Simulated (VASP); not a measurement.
# BeS in VASP: a series of runs

Aim: see how the results for BeS move with the level of theory and the settings. Levels: PBE+D4, PBEsol, PBE exchange alone, PBE. Tasks: phonons, elastic constants, density of states, electric field gradients, dielectric tensor.

Everything below comes from runs of VASP 6.6.1. Logs are shortened: lines on timing, memory, paths and dates and some standing lists are left out, and cuts for length are marked.

## 1. The cell of the first run

Symmetry: F-43m, No. 216, cubic system. Conventional cell: a = 4.850 Å, b = 4.850 Å, c = 4.850 Å, α = 90.00°, β = 90.00°, γ = 90.00°. Within 2.8 Å of S (site symmetry -43m) lie 4 Be at 2.10 Å. Within 2.8 Å of Be (site symmetry -43m) lie 4 S at 2.10 Å.

## 2. Phonons, PBE+D4

The input, INCAR:

```
PREC = Accurate
ENCUT = 520
EDIFF = 1E-8
ISMEAR = 0
SIGMA = 0.01
LREAL = False
LASPH = True
NELM = 60
ALGO = Normal
ISIF = 2
LWAVE = False
LCHARG = True
GGA = PE
IVDW = 13
NBANDS = 11
IBRION = 6
NFREE = 2
POTIM = 0.015
NSW = 1
```

The input, KPOINTS:

```
regular mesh
0
Gamma
  6 6 6
```

The input, POSCAR:

```
BeS
1.0
    0.0000000000      2.4250000000      2.4250000000
    2.4250000000      0.0000000000      2.4250000000
    2.4250000000      2.4250000000      0.0000000000
S Be
1 1
Direct
    0.7500000000      0.7500000000      0.7500000000
    0.0000000000      0.0000000000      0.0000000000
```

Potentials or basis: VASP PAW PBE potentials, release 64 (S, Be).

Run with:

```
> cat potpaw_PBE.64/S/POTCAR potpaw_PBE.64/Be/POTCAR > POTCAR
> mpirun -np 1 vasp_std > vasp.out
```

OUTCAR:

```text
PREC = Accurate
   ENCUT = 520
   EDIFF = 1E-8
   ISMEAR = 0
   LREAL = False
   LASPH = True
   NELM = 60
   ISIF = 2
   GGA = PE
   IVDW = 13
   IBRION = 6
   NFREE = 2
   POTIM = 0.015
   NSW = 1

 ion  position               nearest neighbor table
   1  0.750  0.750  0.750-   2 2.10   2 2.10   2 2.10   2 2.10
   2  0.000  0.000  0.000-   1 2.10   1 2.10   1 2.10   1 2.10

  LATTYP: Found a face centered cubic cell.
 ALAT       =     4.8500000000

  Lattice vectors:

 A1 = (   0.0000000000,   2.4250000000,   2.4250000000)
 A2 = (   2.4250000000,   0.0000000000,   2.4250000000)
 A3 = (   2.4250000000,   2.4250000000,   0.0000000000)

Analysis of symmetry for initial positions (statically):
=====================================================================
 Subroutine PRICEL returns:
 Original cell was already a primitive cell.

 Routine SETGRP: Setting up the symmetry group for a
 face centered cubic supercell.

 Subroutine GETGRP returns: Found 24 space group operations
 (whereof 24 operations were pure point group operations)
 out of a pool of 48 trial point group operations.

The static configuration has the point symmetry T_d .

Analysis of symmetry for dynamics (positions and initial velocities):
=====================================================================
 Subroutine PRICEL returns:
 Original cell was already a primitive cell.

 Routine SETGRP: Setting up the symmetry group for a
 face centered cubic supercell.

 Subroutine GETGRP returns: Found 24 space group operations
 (whereof 24 operations were pure point group operations)
 out of a pool of 48 trial point group operations.

The dynamic configuration has the point symmetry T_d .

 Subroutine INISYM returns: Found 24 space group operations
 (whereof 24 operations are pure point group operations),
 and found     1 'primitive' translations

----------------------------------------------------------------------------------------

                                     Primitive cell

  volume of cell :      28.5210

  direct lattice vectors                    reciprocal lattice vectors
     0.000000000  2.425000000  2.425000000    -0.206185567  0.206185567  0.206185567
     2.425000000  0.000000000  2.425000000     0.206185567 -0.206185567  0.206185567
     2.425000000  2.425000000  0.000000000     0.206185567  0.206185567 -0.206185567

  length of vectors
     3.429467889  3.429467889  3.429467889     0.357123878  0.357123878  0.357123878

  position of ions in fractional coordinates (direct lattice)
     0.750000000  0.750000000  0.750000000
     0.000000000  0.000000000  0.000000000

  ion indices of the primitive-cell ions
   primitive index   ion index
                 1           1
                 2           2

----------------------------------------------------------------------------------------

 KPOINTS: regular mesh

Automatic generation of k-mesh.
 Grid dimensions read from file:
 generate k-points for:    6    6    6

 Generating k-lattice:

  Cartesian coordinates                     Fractional coordinates (reciprocal lattice)
    -0.034364261  0.034364261  0.034364261     0.166666667  0.000000000  0.000000000
     0.034364261 -0.034364261  0.034364261     0.000000000  0.166666667  0.000000000
     0.034364261  0.034364261 -0.034364261     0.000000000  0.000000000  0.166666667

  Length of vectors
     0.059520646  0.059520646  0.059520646

  Shift w.r.t. Gamma in fractional coordinates (k-lattice)
     0.000000000  0.000000000  0.000000000

 Subroutine IBZKPT returns following result:
 ===========================================

 Found     16 irreducible k-points:

 Following reciprocal coordinates:
            Coordinates               Weight
  0.000000  0.000000  0.000000      1.000000
  0.166667  0.000000  0.000000      8.000000
  0.333333  0.000000  0.000000      8.000000
  0.500000  0.000000  0.000000      4.000000
  0.166667  0.166667  0.000000      6.000000
  0.333333  0.166667  0.000000     24.000000
[... 8 lines left out ...]
 -0.333333  0.333333  0.166667     24.000000
 -0.333333  0.500000  0.166667     12.000000
   k-points           NKPTS =     16   k-points in BZ     NKDIM =     16   number of bands    NBANDS=     11
   number of dos      NEDOS =    301   number of ions     NIONS =      2
   total plane-waves  NPLWV =  21952
   dimension x,y,z NGX =    28 NGY =   28 NGZ =   28
   dimension x,y,z NGXF=    56 NGYF=   56 NGZF=   56
   ions per type =               1   1
   NGX,Y,Z   is equivalent  to a cutoff of  13.57, 13.57, 13.57 a.u.
   NGXF,Y,Z  is equivalent  to a cutoff of  27.15, 27.15, 27.15 a.u.
 SYSTEM =  unknown system
   PREC   = accura    normal or accurate (medium, high low for compatibility)
   ISTART =      0    job   : 0-new  1-cont  2-samecut
   ICHARG =      2    charge: 1-file 2-atom 10-const
   ISPIN  =      1    spin polarized calculation?
   LNONCOLLINEAR =      F non collinear calculations
   LSORBIT =      F    spin-orbit coupling
   LASPH  =      T    aspherical Exc in radial PAW
   ENCUT  =  520.0 eV  38.22 Ry    6.18 a.u.   6.38  6.38  6.38*2*pi/ulx,y,z
   NELM   =     60;   NELMIN=  2; NELMDL= -5     # of ELM steps
   EDIFF  = 0.1E-07   stopping-criterion for ELM
   LREAL  =      F    real-space projection
   EDIFFG = 0.1E-06   stopping-criterion for IOM
   NSW    =     61    number of steps for IOM
   IBRION =      6    ionic relax: 0-MD 1-quasi-New 2-CG
   NFREE  =      2    steps in history (QN), initial steepest desc. (CG)
   ISIF   =      2    stress and relaxation
   ISYM   =      2    0-nonsym 1-usesym 2-fastsym
   POTIM  = 0.0150    time-step for ionic-motion
   TEBEG  =    0.0;   TEEND  =   0.0 temperature during run
   PSTRESS=    0.0 pullay stress
   NELECT =       8.0000    total number of electrons
   NUPDOWN=      -1.0000    fix difference up-down
   EMIN   =  10.00;   EMAX   =-10.00  energy-range for DOS
   EFERMI =   0.00;   METHOD = LEGACY
   ISMEAR =     0;   SIGMA  =   0.01  broadening in eV -4-tet -1-fermi 0-gaus
   EFERMI_NEDOS =   21; number of points for ismear=-14 and -15
   IALGO  =     38    algorithm
   IMIX   =      4    mixing-type and parameters
     AMIX     =   0.40;   BMIX     =  1.00
     AMIX_MAG =   1.60;   BMIX_MAG =  1.00
  volume/ion in A,a.u.               =      14.26        96.23
  Fermi-wavevector in a.u.,A,eV,Ry     =   1.071642  2.025110 15.625158  1.148417
  Thomas-Fermi vector in A             =   2.207388
   LORBIT       =      0    0 simple, 1 ext, 2 COOP (PROOUT), +10 PAW based schemes
   GGA     = PE    functional components
   LHFCALC =     F    Hartree Fock is set to
   AEXX    =    0.0000 exact exchange contribution
   IVDW    =    13    specifies the selected vdW correction
   LEPSILON=     F    determine dielectric tensor
   LRPA    =     F    only Hartree local field effects (RPA)
 finite differences with symmetry
 non-spin polarized calculation
 Gauss-broadening in eV      SIGMA  =   0.01
  energy-cutoff  :      520.00
  volume of cell :       28.52
 maximum number of plane-waves:       778
 NGX is ok and might be reduce to    28
   NGX = 13   NGY = 13   NGZ = 13

--------------------------------------- Ionic step        1  -------------------------------------------

 number of electron       7.9999999 magnetization

 Free energy of the ion-electron system (eV)
  ---------------------------------------------------
  ext. energy  EPLUGINS =         0.00000000
  ---------------------------------------------------
  free energy    TOTEN  =       -10.00829262 eV

  energy without entropy =      -10.00829262  energy(sigma->0) =      -10.00829262

------------------------ aborting loop because EDIFF is reached ----------------------------------------

  DFT-D4 for vdW energy calculation

  Edisp (eV):   -0.52664
[... 151 lines left out ...]
--------------------------------------- Ionic step        5  -------------------------------------------

 number of electron       7.9999999 magnetization

 Free energy of the ion-electron system (eV)
  ---------------------------------------------------
  ext. energy  EPLUGINS =         0.00000000
  ---------------------------------------------------
  free energy    TOTEN  =       -10.00734584 eV

  energy without entropy =      -10.00734584  energy(sigma->0) =      -10.00734584

 E-fermi :   4.3425     XC(G=0):  -9.7299

 val. band max:        4.2268497115   @ k =   0.0000   0.0000   0.0000
 cond. band min:       7.2859584358   @ k =   0.5000   0.5000   0.0000
 fundamental gap:      3.0591087243
 Fermi energy:         4.3425089906

 k-point     1 :       0.0000    0.0000    0.0000
  band No.  band energies     occupation
      1      -9.5162      2.00000
      2       4.1252      2.00000
      3       4.1774      2.00000
      4       4.2268      2.00000
      5       9.8248      0.00000
      6       9.8435      0.00000
      7       9.8680      0.00000
      8      10.0635      0.00000
      9      16.9894      0.00000
     10      16.9900      0.00000
     11      19.0459      0.00000
[... 309 lines left out ...]
 k-point    24 :       0.0000    0.5000    0.1667
  band No.  band energies     occupation
      1      -7.7941      2.00000
      2      -1.1515      2.00000
      3       2.0576      2.00000
      4       2.5954      2.00000
      5       9.5463      0.00000
      6      11.5701      0.00000
      7      12.0686      0.00000
      8      14.0690      0.00000
      9      17.6090      0.00000
     10      19.1053      0.00000
     11      20.2560      0.00000

 [... further k-points ...]

------------------------ aborting loop because EDIFF is reached ----------------------------------------

  DFT-D4 for vdW energy calculation

  Edisp (eV):   -0.52664
[... 25 lines left out ...]
  FREE ENERGIE OF THE ION-ELECTRON SYSTEM (eV)
  ---------------------------------------------------
  free  energy   TOTEN  =       -10.5339898686 eV

  energy  without entropy=      -10.5339898686  energy(sigma->0) =      -10.53398987

 INTERNAL STRAIN TENSORS FROM DISPLACED ATOMS
 ============================================

 INTERNAL STRAIN TENSOR FOR ION    1 for displacements in x,y,z  (eV/Angst):
          X           Y           Z          XY          YZ          ZX
  --------------------------------------------------------------------------------
  x     0.00000     0.00000     0.00000     0.00000     4.46651     0.00000
  y    -0.00000     0.00000    -0.00000     0.00000     0.00000     4.46651
  z    -0.00000     0.00000     0.00000     4.46651     0.00000     0.00000

 INTERNAL STRAIN TENSOR FOR ION    2 for displacements in x,y,z  (eV/Angst):
          X           Y           Z          XY          YZ          ZX
  --------------------------------------------------------------------------------
  x     0.00000     0.00000     0.00000     0.00000    -4.46086     0.00000
  y    -0.00000     0.00000     0.00000     0.00000     0.00000    -4.46086
  z     0.00000    -0.00000     0.00000    -4.46086     0.00000     0.00000

 Eigenvectors and eigenvalues of the dynamical matrix
 ----------------------------------------------------

   1 f  =   17.086725 THz   107.359060 2PiTHz  569.951802 cm-1    70.664985 meV
             X         Y         Z           dx          dy          dz
      3.637500  3.637500  3.637500     0.421995    0.203221    0.000000
      0.000000  0.000000  0.000000    -0.796032   -0.383346    0.000000
[... 21 lines left out ...]
   6 f/i=    0.000572 THz     0.003593 2PiTHz    0.019077 cm-1     0.002365 meV
             X         Y         Z           dx          dy          dz
      3.637500  3.637500  3.637500     0.082706    0.842710   -0.252230
      0.000000  0.000000  0.000000     0.043844    0.446741   -0.133713

 ELASTIC MODULI CONTR FROM IONIC RELAXATION (kBar)
 Direction    XX          YY          ZZ          XY          YZ          ZX
 --------------------------------------------------------------------------------
 XX          -0.0000      0.0000     -0.0000      0.0000     -0.0000      0.0000
 YY           0.0000     -0.0000     -0.0000     -0.0000     -0.0000     -0.0000
 ZZ          -0.0000     -0.0000     -0.0000     -0.0000     -0.0000      0.0000
 XY           0.0000     -0.0000     -0.0000   -133.1807      0.0000      0.0000
 YZ          -0.0000     -0.0000     -0.0000      0.0000   -133.1807      0.0000
 ZX           0.0000     -0.0000      0.0000      0.0000      0.0000   -133.1807
 --------------------------------------------------------------------------------
```

Run time: 38 s. Hardware: 1 thread of Intel Xeon 6975P-C, shared host; peak memory 0.17 GiB.

Results:

| Quantity | Value |
| --- | --- |
| Highest phonon frequency at Γ, LO-TO splitting left out | 570 cm⁻¹ |
| Dispersion energy per atom | -0.263 eV |

Phonon frequencies in cm⁻¹ (negative: imaginary):
| q point | frequencies |
| --- | --- |
| (0.000, 0.000, 0.000) | 0 0 0 570 570 570 |

Caveat: the k points lie up to 0.37 Å⁻¹ apart; the cell wasn't relaxed at this level first, which shifts response properties.

## 3. Elastic constants, PBEsol

The input, INCAR:

```
PREC = Accurate ; ENCUT = 600
EDIFF = 1E-8 ; ISMEAR = 0
SIGMA = 0.01 ; LREAL = False
LASPH = True ; NELM = 100
ALGO = Normal ; ISIF = 3
LWAVE = False ; LCHARG = False
GGA = PS ; IBRION = 6
NFREE = 2 ; POTIM = 0.015
NSW = 1
```

The input, KPOINTS:

```
Automatic mesh
0
Gamma
  8 8 8
```

POSCAR is that of step 2.

Potentials or basis: VASP PAW PBE potentials, release 64 (S, Be).

Run with:

```
> cat potpaw_PBE.64/S/POTCAR potpaw_PBE.64/Be/POTCAR > POTCAR
> mpirun -np 1 vasp_std > vasp.out
```

Wall time 4.6 min (1 thread of Intel Xeon 6975P-C, shared host); peak memory 0.23 GiB.

The run converged. Its results:

* Elastic constants C11, C12, C44: 158, 64, 82 GPa
* Voigt bulk modulus: 95 GPa
* Highest phonon frequency at Γ, LO-TO splitting left out: 571 cm⁻¹

Phonon frequencies in cm⁻¹ (negative: imaginary):
| q point | frequencies |
| --- | --- |
| (0.000, 0.000, 0.000) | 0 0 0 571 571 571 |

Elastic tensor in Voigt notation (GPa, in the Cartesian axes of the cell as first typed):
```
158  64  64   0   0   0
 64 158  64   0   0   0
 64  64 158   0   0   0
  0   0   0  82   0   0
  0   0   0   0  82   0
  0   0   0   0   0  82
```

Clamped-ion elastic tensor (GPa):
```
158  64  64   0   0   0
 64 158  64   0   0   0
 64  64 158   0   0   0
  0   0   0  97   0   0
  0   0   0   0  97   0
  0   0   0   0   0  97
```

Caveat: the PAW data sets were made with another functional, which shifts forces and pressure a little.

## 4. Density of states, PBE+D4, collinear spin, ferromagnetic start (atoms moved at random)

The input, POSCAR:

```
BeS
1.0
    0.0000000000      2.4250000000      2.4250000000
    2.4250000000      0.0000000000      2.4250000000
    2.4250000000      2.4250000000      0.0000000000
S Be
1 1
Direct
    0.7646310000      0.7403530000      0.7586990000
   -0.0191370000      0.0111410000     -0.0012060000
```

The input, INCAR.step1:

```
PREC     = Accurate       # precision mode
ENCUT    = 520            # plane-wave cutoff, eV
EDIFF    = 1E-6           # SCF threshold, eV
ISMEAR   = 1              # smearing method
SIGMA    = 0.05           # smearing width, eV
LREAL    = False          # projectors in reciprocal space
LASPH    = True           # aspherical terms in the spheres
NELM     = 150            # most SCF steps
ALGO     = Normal         # electronic algorithm
ISIF     = 2              # what is computed and relaxed
LWAVE    = False          # write WAVECAR
LCHARG   = True           # write CHGCAR
ISPIN    = 2              # spin polarisation
MAGMOM   = 0.5 0          # initial moments
GGA      = PE             # functional
IVDW     = 13             # dispersion correction
NBANDS   = 15             # bands
```

The input, KPOINTS.step1:

```
regular mesh
0
Gamma
  7 7 7
```

The input, INCAR.step2:

```
PREC     = Accurate       # precision mode
ENCUT    = 520            # plane-wave cutoff, eV
EDIFF    = 1E-6           # SCF threshold, eV
ISMEAR   = -5             # smearing method
SIGMA    = 0.05           # smearing width, eV
LREAL    = False          # projectors in reciprocal space
LASPH    = True           # aspherical terms in the spheres
NELM     = 150            # most SCF steps
ALGO     = Normal         # electronic algorithm
ISIF     = 2              # what is computed and relaxed
LWAVE    = False          # write WAVECAR
LCHARG   = False          # write CHGCAR
ISPIN    = 2              # spin polarisation
MAGMOM   = 0.5 0          # initial moments
LORBIT   = 11             # projections on sites
GGA      = PE             # functional
IVDW     = 13             # dispersion correction
NEDOS    = 1001           # points of the DOS
ICHARG   = 11             # starting density
```

The input, KPOINTS.step2:

```
regular mesh
0
Gamma
  11 11 11
```

Run with:

```
> cat potpaw_PBE.64/S/POTCAR potpaw_PBE.64/Be/POTCAR > POTCAR
> cp INCAR.step1 INCAR
> cp KPOINTS.step1 KPOINTS
> mpirun -np 1 vasp_std > vasp.out
> cp INCAR.step2 INCAR
> cp KPOINTS.step2 KPOINTS
> mpirun -np 1 vasp_std > vasp.out
```

Wall time 4.4 min (1 thread of Intel Xeon 6975P-C, shared host); peak memory 0.36 GiB.

The run converged. Its results:

```
Net moment                                            : 0.00 μB per cell
Valence electrons inside the program's atomic spheres : S 3.84; Be 1.05
Dispersion energy per atom                            : -0.263 eV
```

Levels at points of the mesh, in eV from the valence-band top:
Spin up:
```csv
k point,band 1,band 2,band 3,band 4,band 5,band 6,band 7,band 8
"(0.00, 0.00, 0.00)",-14.05,-0.75,-0.38,0.00,5.21,5.27,5.51,5.57
```
Spin down:
| k point | band 1 | band 2 | band 3 | band 4 | band 5 | band 6 | band 7 | band 8 |
| --- | --- | --- | --- | --- | --- | --- | --- | --- |
| (0.00, 0.00, 0.00) | -14.05 | -0.75 | -0.38 | 0.00 | 5.21 | 5.27 | 5.51 | 5.57 |

Caveat: the cell differs from its parent crystal (atoms moved at random).

## 5. Elastic constants, PBE exchange alone

The input, INCAR:

```
SYSTEM = BeS
AGGAC = 0.0
ALDAC = 0.0
ALGO = Normal
EDIFF = 1E-8
ENCUT = 600
GGA = PE
IBRION = 6
ISIF = 3
ISMEAR = 0
LASPH = .True.
LCHARG = .True.
LREAL = .False.
LWAVE = .False.
NELM = 80
NFREE = 2
NSW = 1
POTIM = 0.015
PREC = Accurate
SIGMA = 0.01
```

The input, KPOINTS:

```
k-points
0
Gamma
  7 7 7
  0 0 0
```

The input, POSCAR:

```
BeS
1.0
    0.0000000000      2.4250000000      2.4250000000
    2.4250000000      0.0000000000      2.4250000000
    2.4250000000      2.4250000000      0.0000000000
S Be
1 1
Direct
    0.2500000000      0.2500000000      0.2500000000
    0.0000000000      0.0000000000      0.0000000000
```

Run with:

```
> cat potpaw_PBE.64/S/POTCAR potpaw_PBE.64/Be/POTCAR > POTCAR
> mpirun -np 1 vasp_std > vasp.out
```

It took 2.3 min on 1 thread of Intel Xeon Platinum 8488C (Sapphire Rapids), shared host; peak memory 0.19 GiB.

The run converged. Its results:

```yaml
Elastic_constants_C11_C12_C44: 183, 81, 91 GPa
Voigt_bulk_modulus: 115 GPa
Highest_phonon_frequency_at_Γ_LO-TO_splitting_left_out: 572 cm⁻¹
```

Phonon frequencies in cm⁻¹ (negative: imaginary):
```csv
q point,frequencies
"(0.000, 0.000, 0.000)",0 0 0 572 572 572
```

Elastic tensor in Voigt notation (GPa, in the Cartesian axes of the cell as first typed):
```
183  81  81   0   0   0
 81 183  81   0   0   0
 81  81 183   0   0   0
  0   0   0  91   0   0
  0   0   0   0  91   0
  0   0   0   0   0  91
```

Clamped-ion elastic tensor (GPa):
```
183  81  81   0   0   0
 81 183  81   0   0   0
 81  81 183   0   0   0
  0   0   0 104   0   0
  0   0   0   0 104   0
  0   0   0   0   0 104
```

Pressure term: the cell is under a pressure of 11.4 GPa, the mean of the first three numbers on the first "in kB" line of OUTCAR. With IBRION = 6, VASP's tables follow a convention in which the nine constants of the upper-left block (C11, C12, …, C33) lack the cell's pressure, while stability, moduli and sound speeds follow from the slopes of stress against strain, which include it. So 11.4 GPa was added to those nine, and the others, such as C44, are unchanged. That makes C11 183 GPa in place of 171, and the Voigt bulk modulus 115 GPa in place of 103.

Caveat: the cell is under stress, which shifts elastic constants.

(Continued in part 2 of 2.)
